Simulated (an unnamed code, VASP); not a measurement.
## One calculation of CsMg3, two programs

```
Cs Mg
1.0
     4.60981    0.00000    0.00000
     0.00000    4.60981    0.00000
     0.00000    0.00000    4.56243
Cs Mg
1 3
Direct
  0.00000 0.00000 0.00000
  0.00000 0.50000 0.50000
  0.50000 0.00000 0.50000
  0.50000 0.50000 0.00000
```

Alike in both runs: task relaxation of cell and atoms; functional PBE; k mesh 4 × 4 × 4; occupations gaussian, width 0.1 eV; no spin polarisation.

|  | VASP | unnamed code |
| --- | --- | --- |
| version | VASP 6.6.1 | unnamed code |
| potentials or method | VASP PAW PBE potentials, release 64 (Cs_sv, Mg), cutoff 600 eV | scalar-relativistic, plane waves, PAW |
| valence electrons in the cell | 15 | 39 |

|  | VASP | unnamed code | unnamed code less VASP |
| --- | --- | --- | --- |
| gap on the k mesh at the Fermi level, each at its own relaxed structure (eV) | none | none | - |
| relaxed volume (Å³/atom) | 38.02 | 37.47 | -0.557 |
| relaxed cell length with the largest relative difference (Å) | 5.365 | 5.320 | -0.0447 |

A gap of «none» marks a metal or a gap that the smearing closes. VASP's potentials hold 15 valence electrons a cell and the unnamed code's 39, so a difference there can come from the potentials and not from the codes.

Neither program's run includes spin-orbit coupling. Noted on VASP's run: the volume moved by over 15 %.

Time and hardware:

- unnamed code: 17 s of wall time on 1 thread of an Arm Neoverse V1, started by `dft run input.yaml --threads 1 --pin off --max-ram 2560MiB --backend cpu --events-out ev --progress --plain --runs-dir out`.

Each run was timed once on a shared host, so it is rough. The unnamed code's time covers its whole relaxation, of 6 steps. The unnamed code was a development build.
